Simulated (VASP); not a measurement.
Input of a VASP 6.6.1 run:

The input POSCAR:

```
MgTe
1.0
    0.0000000000      3.2319988239      3.2319988239
    3.2319988239      0.0000000000      3.2319988239
    3.2319988239      3.2319988239      0.0000000000
Te Mg
1 1
Direct
    0.2500000000      0.2500000000      0.2500000000
    0.0000000000      0.0000000000      0.0000000000
```

INCAR.step1

```
SYSTEM = MgTe
  PREC = Accurate
  ENCUT = 660
  ISMEAR = 0
  SIGMA = 0.01
  LREAL = .FALSE.
  LASPH = .TRUE.
  NELM = 120
  NBANDS = 11
  GGA = PE
  ALGO = Normal
  EDIFF = 1E-5
  LWAVE = .TRUE.
  LCHARG = .FALSE.
  GGA_COMPAT = .FALSE.
```

Contents of INCAR.step2:

```
SYSTEM = MgTe
  PREC = Accurate
  ENCUT = 660
  EDIFF = 1E-6
  ISMEAR = 0
  SIGMA = 0.01
  LREAL = .FALSE.
  LASPH = .TRUE.
  NELM = 120
  ALGO = Normal
  ISIF = 2
  LWAVE = .FALSE.
  LCHARG = .FALSE.
  METAGGA = R2SCAN
  LMIXTAU = .TRUE.
  NBANDS = 11
  ISTART = 1
  GGA_COMPAT = .FALSE.
```

File KPOINTS:

```
Automatic mesh
0
G
  8 8 8
  0 0 0
```

Potentials or basis: VASP PAW PBE potentials, release 64 (Te, Mg).

Launch:

```sh
$ cat potpaw_PBE.64/Te/POTCAR potpaw_PBE.64/Mg/POTCAR > POTCAR
$ cp INCAR.step1 INCAR
$ mpirun -np 1 vasp_std > vasp.out
$ cp INCAR.step2 INCAR
$ mpirun -np 1 vasp_std > vasp.out
```

Task: Predict the band gap on the k mesh.

Result: 3.09 eV, direct.

Task: Predict the pressure.

Result: -0.1 GPa.

Caveat: the PAW data sets were made with another functional, which shifts forces and pressure a little; spin-orbit coupling is left out, which moves the levels of the heavy elements. A k mesh can miss the band edges.

Cost: the r2SCAN single point behind this (2 atoms in its input) needed 54 s (wall time) on one MPI rank of Intel Xeon 6975P-C (Granite Rapids). The host was shared with other jobs.
